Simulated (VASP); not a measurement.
# Ge6BiP3 (Fm-3m) in VASP: notebook, part 2 of 2

VASP 6.6.1. Earlier steps stand in the parts before.

**3. Single point, PBE**

The input, INCAR:

```
PREC = Accurate
ENCUT = 520
EDIFF = 1E-6
ISMEAR = 0
SIGMA = 0.1
LREAL = F
LASPH = T
NELM = 100
ALGO = Normal
ISIF = 2
LWAVE = F
LCHARG = T
GGA = PE
LELF = T
LVHAR = T
NBANDS = 68
```

The input, KPOINTS:

```
regular mesh
0
Gamma
  6 6 6
```

The input, POSCAR:

```
Ge6BiP3
1.0
    0.0000000000      5.1145658811      5.1145658811
    5.1145658811      0.0000000000      5.1145658811
    5.1145658811      5.1145658811      0.0000000000
Ge Bi P
6 1 3
Direct
    0.7291864560      0.2708135440      0.2708135440
    0.2708135440      0.2708135440      0.7291864560
    0.2708135440      0.7291864560      0.7291864560
    0.2708135440      0.7291864560      0.2708135440
    0.7291864560      0.2708135440      0.7291864560
    0.7291864560      0.7291864560      0.2708135440
    0.0000000000      0.0000000000      0.0000000000
    0.7500000000      0.7500000000      0.7500000000
    0.2500000000      0.2500000000      0.2500000000
    0.5000000000      0.5000000000      0.5000000000
```

Potentials or basis: VASP PAW PBE potentials, release 64 (Ge_d, Bi_d, P).

On the command line:

```bash
$ cat potpaw_PBE.64/Ge_d/POTCAR potpaw_PBE.64/Bi_d/POTCAR potpaw_PBE.64/P/POTCAR > POTCAR
$ mpirun -np 1 vasp_std > vasp.out
```

OUTCAR:

```text
PREC = Accurate
   ENCUT = 520
   EDIFF = 1E-6
   ISMEAR = 0
   LREAL = F
   LASPH = T
   NELM = 100
   ISIF = 2
   GGA = PE

 ion  position               nearest neighbor table
   1  0.729  0.271  0.271-  10 2.34   7 2.77
   2  0.271  0.271  0.729-  10 2.34   7 2.77
   3  0.271  0.729  0.729-  10 2.34   7 2.77
   4  0.271  0.729  0.271-  10 2.34   7 2.77
   5  0.729  0.271  0.729-  10 2.34   7 2.77
   6  0.729  0.729  0.271-  10 2.34   7 2.77
   7  0.000  0.000  0.000-   1 2.77   2 2.77   3 2.77   4 2.77   5 2.77   6 2.77
   8  0.750  0.750  0.750-
   9  0.250  0.250  0.250-
  10  0.500  0.500  0.500-   1 2.34   2 2.34   3 2.34   4 2.34   5 2.34   6 2.34

  LATTYP: Found a face centered cubic cell.
 ALAT       =    10.2291317622

  Lattice vectors:

 A1 = (   0.0000000000,   5.1145658811,   5.1145658811)
 A2 = (   5.1145658811,   0.0000000000,   5.1145658811)
 A3 = (   5.1145658811,   5.1145658811,   0.0000000000)

Analysis of symmetry for initial positions (statically):
=====================================================================
 Subroutine PRICEL returns:
 Original cell was already a primitive cell.

 Routine SETGRP: Setting up the symmetry group for a
 face centered cubic supercell.

 Subroutine GETGRP returns: Found 48 space group operations
 (whereof 48 operations were pure point group operations)
 out of a pool of 48 trial point group operations.

The static configuration has the point symmetry O_h .

Analysis of symmetry for dynamics (positions and initial velocities):
=====================================================================
 Subroutine PRICEL returns:
 Original cell was already a primitive cell.

 Routine SETGRP: Setting up the symmetry group for a
 face centered cubic supercell.

[... 135 lines left out ...]
   LORBIT       =      0    0 simple, 1 ext, 2 COOP (PROOUT), +10 PAW based schemes
   GGA     = PE    functional components
   LHFCALC =     F    Hartree Fock is set to
   AEXX    =    0.0000 exact exchange contribution
   IVDW    =     0    specifies the selected vdW correction
   LEPSILON=     F    determine dielectric tensor
   LRPA    =     F    only Hartree local field effects (RPA)
 non-spin polarized calculation
 Gauss-broadening in eV      SIGMA  =   0.10
  energy-cutoff  :      520.00
  volume of cell :      267.58
 maximum number of plane-waves:      7239
 NGX is ok and might be reduce to    54

 number of electron     113.9999991 magnetization

 Free energy of the ion-electron system (eV)
  ---------------------------------------------------
  ext. energy  EPLUGINS =         0.00000000
  ---------------------------------------------------
  free energy    TOTEN  =       -36.50547240 eV

  energy without entropy =      -36.46487030  energy(sigma->0) =      -36.48517135

 E-fermi :   4.0694     XC(G=0):  -9.3488

 val. band max:        4.0622855016   @ k =   0.5000   0.3333   0.0000
 cond. band min:       4.0988544896   @ k =   0.3333   0.3333   0.0000
 fundamental gap:      0.0365689880
 Fermi energy:         4.0693622375

 k-point     1 :       0.0000    0.0000    0.0000
  band No.  band energies     occupation
      1     -21.0606      2.00000
      2     -21.0486      2.00000
      3     -21.0486      2.00000
      4     -21.0470      2.00000
      5     -21.0452      2.00000
      6     -21.0452      2.00000
[... 1125 lines left out ...]
     67       6.2060      0.00000
     68       6.4664      0.00000

------------------------ aborting loop because EDIFF is reached ----------------------------------------

  FORCE on cell =-STRESS in cart. coord.  units (eV):
  Direction    XX          YY          ZZ          XY          YZ          ZX
  --------------------------------------------------------------------------------------
  -------------------------------------------------------------------------------------
  Total       -0.1265509     -0.1265509     -0.1265509      0.0000000     -0.0000000     -0.0000000
  in kB       -0.7577388     -0.7577388     -0.7577388      0.0000000     -0.0000000     -0.0000000
  external PRESSURE =      -0.7577388 kB  Pullay stress =       0.0000000 kB

 VOLUME and BASIS-vectors are now :
 -----------------------------------------------------------------------------
  energy-cutoff  :      520.00
  volume of cell :      267.58
      direct lattice vectors                 reciprocal lattice vectors
     0.000000000  5.114565881  5.114565881    -0.097760008  0.097760008  0.097760008
     5.114565881  0.000000000  5.114565881     0.097760008 -0.097760008  0.097760008
     5.114565881  5.114565881  0.000000000     0.097760008  0.097760008 -0.097760008

 POSITION                                       TOTAL-FORCE (eV/Angst)
 -----------------------------------------------------------------------------------
      2.77019      5.11457      5.11457         0.011462     -0.000000     -0.000000
      5.11457      5.11457      2.77019        -0.000000     -0.000000      0.011462
      7.45894      5.11457      5.11457        -0.011462     -0.000000     -0.000000
      5.11457      2.77019      5.11457        -0.000000      0.011462     -0.000000
      5.11457      7.45894      5.11457        -0.000000     -0.011462     -0.000000
      5.11457      5.11457      7.45894        -0.000000     -0.000000     -0.011462
      0.00000      0.00000      0.00000        -0.000000     -0.000000     -0.000000
      7.67185      7.67185      7.67185        -0.000000     -0.000000     -0.000000
      2.55728      2.55728      2.55728         0.000000     -0.000000     -0.000000
      5.11457      5.11457      5.11457        -0.000000     -0.000000     -0.000000
 -----------------------------------------------------------------------------------
    total drift:                                0.000000      0.000000      0.000000

  FREE ENERGIE OF THE ION-ELECTRON SYSTEM (eV)
  ---------------------------------------------------
  free  energy   TOTEN  =       -36.5054724031 eV

  energy  without entropy=      -36.4648703035  energy(sigma->0) =      -36.48517135
```

stdout:

```text
POSCAR found type information on POSCAR GeBiP
 POSCAR found :  3 types and      10 ions
 scaLAPACK will be used
 LDA part: xc-table for (Slater+PW92), standard interpolation
 POSCAR, INCAR and KPOINTS ok, starting setup
 FFT: planning ... GRIDC
 FFT: planning ... GRID_SOFT
 FFT: planning ... GRID
 WAVECAR not read
 entering main loop
```

It took 7.9 min on 1 thread of AMD EPYC 7R43 (Zen 3), shared host; peak memory 0.49 GiB.

Results:

- Free energy: -36.5055 eV
- Pressure: -0.1 GPa
- Largest force: 0.011 eV/Å
- Band gap on the k mesh: zero (bands 57 and 58 overlap by 1.70 eV)

Forces on the atoms (eV/Å):
```
Ge   0.011  0.000  0.000
Ge   0.000  0.000  0.011
Ge  -0.011  0.000  0.000
Ge   0.000  0.011  0.000
Ge   0.000 -0.011  0.000
Ge   0.000  0.000 -0.011
Bi   0.000  0.000  0.000
P    0.000  0.000  0.000
P    0.000  0.000  0.000
P    0.000  0.000  0.000
```

Levels at points of the mesh, in eV from the Fermi level:
| k point | band 55 | band 56 | band 57 | band 58 | band 59 | band 60 |
| --- | --- | --- | --- | --- | --- | --- |
| (0.00, 0.00, 0.00) | 1.21 | 1.21 | 1.22 | 1.22 | 1.22 | 1.47 |
| (0.50, 0.00, 0.00) | -1.92 | -0.86 | -0.63 | 0.08 | 0.36 | 0.66 |
| (0.50, 0.50, 0.00) | -0.38 | -0.28 | -0.28 | 0.07 | 0.14 | 0.61 |

Caveat: spin-orbit coupling is left out, which moves the levels of the heavy elements.

**4. Single point, PBE**

INCAR is that of step 3.

KPOINTS is that of step 3.

POSCAR is that of step 3.

On the command line:

```bash
$ cat potpaw_PBE.64/Ge_d/POTCAR potpaw_PBE.64/Bi_d/POTCAR potpaw_PBE.64/P/POTCAR > POTCAR
$ mpirun -np 1 vasp_std > vasp.out
```

Wall time 6.6 min (1 thread of Intel Xeon 6975P-C (Granite Rapids), shared host); peak memory 0.52 GiB.

The run converged. Its results:

```
Free energy            : -36.5055 eV
Pressure               : -0.1 GPa
Largest force          : 0.011 eV/Å
Band gap on the k mesh : zero (bands 57 and 58 overlap by 1.70 eV)
```

Forces on the atoms (eV/Å):
```
Ge   0.011  0.000  0.000
Ge   0.000  0.000  0.011
Ge  -0.011  0.000  0.000
Ge   0.000  0.011  0.000
Ge   0.000 -0.011  0.000
Ge   0.000  0.000 -0.011
Bi   0.000  0.000  0.000
P    0.000  0.000  0.000
P    0.000  0.000  0.000
P    0.000  0.000  0.000
```

Levels at points of the mesh, in eV from the Fermi level:
```
           k point  band 54  band 55  band 56  band 57  band 58  band 59  band 60  band 61
(0.00, 0.00, 0.00)    -1.14     1.21     1.21     1.22     1.22     1.22     1.47     1.47
(0.50, 0.00, 0.00)    -1.97    -1.92    -0.86    -0.63     0.08     0.36     0.66     0.66
(0.50, 0.50, 0.00)    -0.70    -0.38    -0.28    -0.28     0.07     0.14     0.61     0.61
```

Caveat: spin-orbit coupling is left out, which moves the levels of the heavy elements.

The gap in the log of VASP goes by the Fermi energy; the results here count the filled bands.